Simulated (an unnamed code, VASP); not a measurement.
**LaRe: VASP beside the unnamed code**

```
CELL_PARAMETERS angstrom
3.58355 0.00000 0.00000
0.00000 3.58355 0.00000
0.00000 0.00000 3.51188
ATOMIC_POSITIONS crystal
La 0.00000 0.00000 0.00000
Re 0.50000 0.50000 0.50000
```

Change from the starting cell: strain e3 = -0.02, atoms carried along.

Alike in both runs: task single point; functional PBE; k mesh 10 × 10 × 10; occupations gaussian, width 0.05 eV; no spin polarisation.

```csv
,VASP,unnamed code
version,VASP 6.6.1,unnamed code
potentials or method,"VASP PAW PBE potentials, release 64 (La, Re)","scalar-relativistic, plane waves, PAW"
plane-wave cutoff (eV),520,420
valence electrons in the cell,18,26
```

|  | VASP | unnamed code | unnamed code less VASP |
| --- | --- | --- | --- |
| gap on the k mesh at the Fermi level (eV) | none | none | - |
| pressure (GPa) | 2.0 | 2.0 | +0.02 |
| traceless stress, the component that is largest in VASP (GPa) | 0.53 | 0.51 | -0.021 |

A gap of «none» marks a metal or a gap that the smearing closes. VASP's potentials hold 18 valence electrons a cell and the unnamed code's 26, so a difference there can come from the potentials and not from the codes.

Neither program's run includes spin-orbit coupling.

Run times:

- unnamed code: 2.2 s of wall time on 2 threads of an Arm Neoverse V2, started by `dft run input.yaml --threads 2 --pin off --max-ram 2662MiB --backend cpu --events-out ev --progress --plain --runs-dir out`.

Each run was timed once on a shared host, so it is rough. A run may also have computed things that aren't shown. The unnamed code was a development build. These times show the scale of the cost.
